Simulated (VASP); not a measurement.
Runs of VASP 6.6.1 on SiC. The structure is that of space group F-43m (No. 216), or close to it. The cells are those of the table. 

```csv
level,cell,k mesh,cutoff (eV),gap on the mesh (eV),pressure (GPa)
PBE,"a = 3.082 Å, angles 60.0°, 2 atoms",8 × 8 × 8,600,(b),(c)
r2SCAN,"a = 3.072 Å, angles 60.0°, 2 atoms",10 × 10 × 10,660,1.72,1.4
r2SCAN,"a = 3.097 Å, angles 60.0°, 2 atoms",10 × 10 × 10,660,1.74,-3.9
PBE,"a = 3.104 Å, angles 60.0°, 2 atoms",8 × 8 × 8,600,1.38,(a)
```

Alike in all rows: task single point; potentials or basis VASP PAW PBE potentials, release 64 (Si, C); no spin polarisation; smearing gaussian 0.05 eV.

Problem. Estimate the missing entries.

Solution. (a) -1.6; (b) 1.36; (c) 3.1.

Caveats: the PAW data sets were made with another functional, which shifts forces and pressure a little (at least some runs); the cell stands under pressure (at least some runs); the cell stands under tension (at least some runs).

A k mesh can miss the band edges.

Wall time of the runs with 2 atoms in the input: PBE single point (2 runs), 9.7 to 10 s each; r2SCAN single point (2 runs), 63 to 66 s each. They ran on one MPI rank of Intel Xeon (Emerald Rapids) or Intel Xeon 8481C. The times give a sense of scale, and aren't a controlled comparison. The hosts were shared with other jobs.
